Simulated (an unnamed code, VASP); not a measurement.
**Two plane-wave programs on AlGa3N4**

```
Al Ga N
1.0
     4.44273   -0.26089   -0.26089
    -0.26089    4.44273   -0.26089
    -0.26089   -0.26089    4.44273
Al Ga N
1 3 4
Direct
  0.00000 0.00000 0.00000
  0.50000 0.50000 0.00000
  0.50000 0.00000 0.50000
  0.00000 0.50000 0.50000
  0.75481 0.75481 0.24519
  0.75481 0.24519 0.75481
  0.24519 0.75481 0.75481
  0.24519 0.24519 0.24519
```

Alike in both runs: task single point; functional LDA; k mesh 6 × 6 × 6; occupations gaussian, width 0.05 eV; no spin polarisation.

```csv
,VASP,unnamed code
version,VASP 6.6.1,unnamed code
potentials or method,"VASP PAW LDA potentials, release 64 (Al, Ga_d, N)","scalar-relativistic, plane waves, PAW"
plane-wave cutoff (eV),520,520
valence electrons in the cell,62,62
```

VASP gave:

| Item | Value |
| --- | --- |
| gap on the k mesh at the Fermi level (eV) | 1.76 |
| least direct gap on the mesh (eV) | 1.76 |
| pressure (GPa) | 12.0 |
| traceless stress, the component that is largest in VASP (GPa) | 31.18 |
| rms of the force components (eV/Å) | 2.349 |

What did the unnamed code give for the same quantities?

gap on the k mesh at the Fermi level (eV): 1.77; least direct gap on the mesh (eV): 1.77; pressure (GPa): 10.9; traceless stress, the component that is largest in VASP (GPa): 30.79; rms of the force components (eV/Å): 2.298.

The unnamed code warns that its potentials were made for another functional, while VASP's fit it. LDA's correlation is that of Perdew and Zunger in VASP and of Perdew and Wang (1992) in the unnamed code. Atom by atom the forces differ by 0.052 eV/Å (rms over components).

How long it took:

- unnamed code: 7.2 s of wall time on 2 threads of an Arm Neoverse V2, started by `dft run input.yaml --threads 2 --pin off --max-ram 4096MiB --backend cpu --events-out ev --progress --plain --runs-dir out`.

Each run was timed once on a host shared with other jobs, which can slow it. A run may also have computed things that aren't shown. The unnamed code was a development build.
